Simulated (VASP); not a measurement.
# SiC (F-43m) in VASP: vibrations by perturbation theory with PBE

Aim: the vibrations by perturbation theory of SiC with PBE.

Everything below comes from runs of VASP 6.6.1. Logs are shortened: lines on timing, memory, paths and dates and some standing lists are left out, and cuts for length are marked.

## Step 1: The cell of the first run

Symmetry: F-43m, No. 216, cubic system. The conventional cell has a = 4.380 Å, b = 4.380 Å, c = 4.380 Å, α = 90.00°, β = 90.00°, γ = 90.00°. Within 2.5 Å of Si (site symmetry -43m) lie 4 C at 1.90 Å. Within 2.5 Å of C (site symmetry -43m) lie 4 Si at 1.90 Å.

## Step 2: Vibrations by perturbation theory, PBE

Contents of INCAR:

```
SYSTEM = SiC
PREC = Accurate ; ENCUT = 600
EDIFF = 1E-8 ; ISMEAR = 0
SIGMA = 0.01 ; LREAL = .FALSE.
LASPH = .TRUE. ; NELM = 120
ALGO = Normal ; ISIF = 2
LWAVE = .FALSE. ; LCHARG = .FALSE.
GGA = PE ; IBRION = 8
NSW = 1 ; LEPSILON = .TRUE.
GGA_COMPAT = .FALSE.
```

Contents of KPOINTS:

```
Automatic mesh
0
G
  10 10 10
  0 0 0
```

Contents of POSCAR:

```
SiC
1.0
    0.0000000000      2.1898721209      2.1898721209
    2.1898721209      0.0000000000      2.1898721209
    2.1898721209      2.1898721209      0.0000000000
Si C
1 1
Direct
    0.0000000000      0.0000000000      0.0000000000
    0.2500000000      0.2500000000      0.2500000000
```

Potentials or basis: VASP PAW PBE potentials, release 64 (Si, C).

Run with:

```console
$ cat potpaw_PBE.64/Si/POTCAR potpaw_PBE.64/C/POTCAR > POTCAR
$ mpirun -np 1 vasp_std > vasp.out
```

OUTCAR:

```text
SYSTEM = SiC
   PREC = Accurate
   ENCUT = 600
   EDIFF = 1E-8
   ISMEAR = 0
   LREAL = .FALSE.
   LASPH = .TRUE.
   NELM = 120
   ISIF = 2
   GGA = PE
   IBRION = 8
   NSW = 1
   LEPSILON = .TRUE.

 ion  position               nearest neighbor table
   1  0.000  0.000  0.000-   2 1.90   2 1.90   2 1.90   2 1.90
   2  0.250  0.250  0.250-   1 1.90   1 1.90   1 1.90   1 1.90

  LATTYP: Found a face centered cubic cell.
 ALAT       =     4.3797442418

  Lattice vectors:

 A1 = (   0.0000000000,   2.1898721209,   2.1898721209)
 A2 = (   2.1898721209,   0.0000000000,   2.1898721209)
 A3 = (   2.1898721209,   2.1898721209,   0.0000000000)

Analysis of symmetry for initial positions (statically):
=====================================================================
 Subroutine PRICEL returns:
 Original cell was already a primitive cell.

 Routine SETGRP: Setting up the symmetry group for a
 face centered cubic supercell.

 Subroutine GETGRP returns: Found 24 space group operations
 (whereof 24 operations were pure point group operations)
 out of a pool of 48 trial point group operations.

The static configuration has the point symmetry T_d .

Analysis of symmetry for dynamics (positions and initial velocities):
=====================================================================
 Subroutine PRICEL returns:
 Original cell was already a primitive cell.

 Routine SETGRP: Setting up the symmetry group for a
 face centered cubic supercell.

 Subroutine GETGRP returns: Found 24 space group operations
 (whereof 24 operations were pure point group operations)
 out of a pool of 48 trial point group operations.

The dynamic configuration has the point symmetry T_d .

 Subroutine INISYM returns: Found 24 space group operations
 (whereof 24 operations are pure point group operations),
 and found     1 'primitive' translations

----------------------------------------------------------------------------------------

                                     Primitive cell

  volume of cell :      21.0032

  direct lattice vectors                    reciprocal lattice vectors
     0.000000000  2.189872121  2.189872121    -0.228323835  0.228323835  0.228323835
     2.189872121  0.000000000  2.189872121     0.228323835 -0.228323835  0.228323835
     2.189872121  2.189872121  0.000000000     0.228323835  0.228323835 -0.228323835

  length of vectors
     3.096946853  3.096946853  3.096946853     0.395468482  0.395468482  0.395468482

  position of ions in fractional coordinates (direct lattice)
     0.000000000  0.000000000  0.000000000
     0.250000000  0.250000000  0.250000000

  ion indices of the primitive-cell ions
   primitive index   ion index
                 1           1
                 2           2

----------------------------------------------------------------------------------------

 KPOINTS: Automatic mesh

Automatic generation of k-mesh.
 Grid dimensions read from file:
 generate k-points for:   10   10   10

 Generating k-lattice:

[... 413 lines left out ...]

 Free energy of the ion-electron system (eV)
  ---------------------------------------------------
  ---------------------------------------------------
  free energy    TOTEN  =        -0.37818646 eV

  energy without entropy =       -0.37818646

------------------------ aborting loop because EDIFF is reached ----------------------------------------

--------------------------------------- Ionic step        2  -------------------------------------------

------------------------ aborting loop because EDIFF is reached ----------------------------------------

--------------------------------------- Ionic step        3  -------------------------------------------

------------------------ aborting loop because EDIFF is reached ----------------------------------------

 PIEZOELECTRIC TENSOR FIELD DIRECTION 3  (e Angst)
 -----------------------------------------------------------------------------
    -0.00062 -1.29058  0.00000           ( -0.00000 -0.05412  0.00000)
    -1.29058 -0.00062  0.00000           ( -0.05412 -0.00000  0.00000)
     0.00000  0.00000  0.00073           (  0.00000  0.00000 -0.00000)

 PIEZOELECTRIC TENSOR FIELD DIRECTION 3  (C/m^2)
 -----------------------------------------------------------------------------
    -0.00047 -0.98448  0.00000
    -0.98448 -0.00047  0.00000
     0.00000  0.00000  0.00056

--------------------------------------- Ionic step        4  -------------------------------------------

------------------------ aborting loop because EDIFF is reached ----------------------------------------

[... ionic steps 5 to 6 ...]

--------------------------------------- Ionic step        7  -------------------------------------------

 Free energy of the ion-electron system (eV)
  ---------------------------------------------------
  ---------------------------------------------------
  free energy    TOTEN  =        -0.12467567 eV

  energy without entropy =       -0.12467567

------------------------ aborting loop because EDIFF is reached ----------------------------------------

 INTERNAL STRAIN TENSOR  FOR ION    2  DIRECTION 1   (eV/Angst):
 -----------------------------------------------------------------------------
    -0.00787  0.00000  0.00000
     0.00000  0.00339 -7.50325
     0.00000 -7.50325  0.00339

 MACROSCOPIC STATIC DIELECTRIC TENSOR (including local field effects in DFT)
 ------------------------------------------------------
           7.039536     0.000000    -0.000000
          -0.000000     7.039536     0.000000
           0.000000     0.000000     7.039536
 ------------------------------------------------------

 PIEZOELECTRIC TENSOR (including local field effects)  for field in x, y, z        (e  Angst)
          XX          YY          ZZ          XY          YZ          ZX
  --------------------------------------------------------------------------------
  x     0.00000     0.00000    -0.00000     0.00000    -1.28799     0.00000
  y     0.00000    -0.00000     0.00000     0.00000     0.00000    -1.28799
  z     0.00000    -0.00000     0.00000    -1.28799     0.00000     0.00000

 PIEZOELECTRIC TENSOR (including local field effects)  for field in x, y, z        (C/m^2)
          XX          YY          ZZ          XY          YZ          ZX
  --------------------------------------------------------------------------------
  x     0.00000     0.00000    -0.00000     0.00000    -0.98251     0.00000
  y     0.00000    -0.00000     0.00000     0.00000     0.00000    -0.98251
  z     0.00000    -0.00000     0.00000    -0.98251     0.00000     0.00000

 BORN EFFECTIVE CHARGES (including local field effects) (in |e|, cummulative output)
 ---------------------------------------------------------------------------------
 ion    1
    1     2.68461     0.00000    -0.00000
    2    -0.00000     2.68461     0.00000
    3    -0.00000     0.00000     2.68461
 ion    2
    1    -2.68461    -0.00000     0.00000
    2     0.00000    -2.68461    -0.00000
    3     0.00000    -0.00000    -2.68461

 INTERNAL STRAIN TENSOR FOR ION    2 for displacements in x,y,z  (eV/Angst):
          X           Y           Z          XY          YZ          ZX
  --------------------------------------------------------------------------------
  x    -0.00000     0.00000     0.00000     0.00000    -7.50325     0.00000
  y     0.00000     0.00000     0.00000     0.00000     0.00000    -7.50325
  z     0.00000     0.00000    -0.00000    -7.50325     0.00000     0.00000

 SECOND DERIVATIVES (NOT SYMMETRIZED)
 ------------------------------------
               1X          1Y          1Z          2X          2Y          2Z
  1X   -18.569125    0.000000    0.000000   18.569125    0.000000    0.000000
  1Y     0.000000  -18.569125    0.000000    0.000000   18.569125    0.000000
  1Z     0.000000    0.000000  -18.569125    0.000000    0.000000   18.569125
  2X    18.570068    0.000000    0.000000  -18.570068    0.000000    0.000000
  2Y     0.000000   18.570068    0.000000    0.000000  -18.570068    0.000000
  2Z     0.000000    0.000000   18.570068    0.000000    0.000000  -18.570068

 Eigenvectors and eigenvalues of the dynamical matrix
 ----------------------------------------------------

   1 f  =   23.226186 THz   145.934429 2PiTHz  774.742162 cm-1    96.055743 meV
             X         Y         Z           dx          dy          dz
      0.000000  0.000000  0.000000     0.547307   -0.000000    0.000000
      1.094936  1.094936  1.094936    -0.836932    0.000000    0.000000
[... 21 lines left out ...]
   6 f/i=    0.000270 THz     0.001696 2PiTHz    0.009006 cm-1     0.001117 meV
             X         Y         Z           dx          dy          dz
      0.000000  0.000000  0.000000     0.008498   -0.718525    0.429074
      1.094936  1.094936  1.094936     0.005557   -0.469876    0.280591

--------------------------------------------------------------------------------------------------------

 MACROSCOPIC STATIC DIELECTRIC TENSOR IONIC CONTRIBUTION
 ------------------------------------------------------
           3.343806    -0.000000     0.000000
          -0.000000     3.343806     0.000000
           0.000000     0.000000     3.343806
 ------------------------------------------------------

 ELASTIC MODULI CONTR FROM IONIC RELAXATION (kBar)
 Direction    XX          YY          ZZ          XY          YZ          ZX
 --------------------------------------------------------------------------------
 XX          -0.0000     -0.0000     -0.0000     -0.0000     -0.0000      0.0000
 YY          -0.0000     -0.0000      0.0000      0.0000      0.0000      0.0000
 ZZ          -0.0000      0.0000     -0.0000     -0.0000     -0.0000     -0.0000
 XY          -0.0000      0.0000     -0.0000   -210.0852     -0.0000     -0.0000
 YZ          -0.0000      0.0000     -0.0000     -0.0000   -210.0852      0.0000
 ZX           0.0000      0.0000     -0.0000     -0.0000      0.0000   -210.0852
 --------------------------------------------------------------------------------

 PIEZOELECTRIC TENSOR IONIC CONTR  for field in x, y, z        (C/m^2)
          XX          YY          ZZ          XY          YZ          ZX
  --------------------------------------------------------------------------------
  x     0.00000    -0.00000     0.00000     0.00000     0.78866    -0.00000
  y    -0.00000    -0.00000     0.00000     0.00000    -0.00000     0.78866
  z     0.00000    -0.00000     0.00000     0.78866     0.00000     0.00000
```

It took 4.8 min on 1 thread of Intel Xeon 8481C, shared host; peak memory 0.24 GiB.

What came out:

```yaml
Electronic_dielectric_tensor_diagonal: 7.04
Born_charges_mean_of_the_diagonal: Si +2.68; C -2.68 e
Highest_phonon_frequency_at_Γ_LO-TO_splitting_left_out: 775 cm⁻¹
```

Phonon frequencies in cm⁻¹ (negative: imaginary):
```
              q point        frequencies
(0.000, 0.000, 0.000)  0 0 0 775 775 775
```

Electronic dielectric tensor:
```
7.04 0.00 0.00
0.00 7.04 0.00
0.00 0.00 7.04
```

Born effective charge tensors (e):
atom 1, Si
```
2.68 0.00 0.00
0.00 2.68 0.00
0.00 0.00 2.68
```
atom 2, C
```
-2.68  0.00  0.00
 0.00 -2.68  0.00
 0.00  0.00 -2.68
```
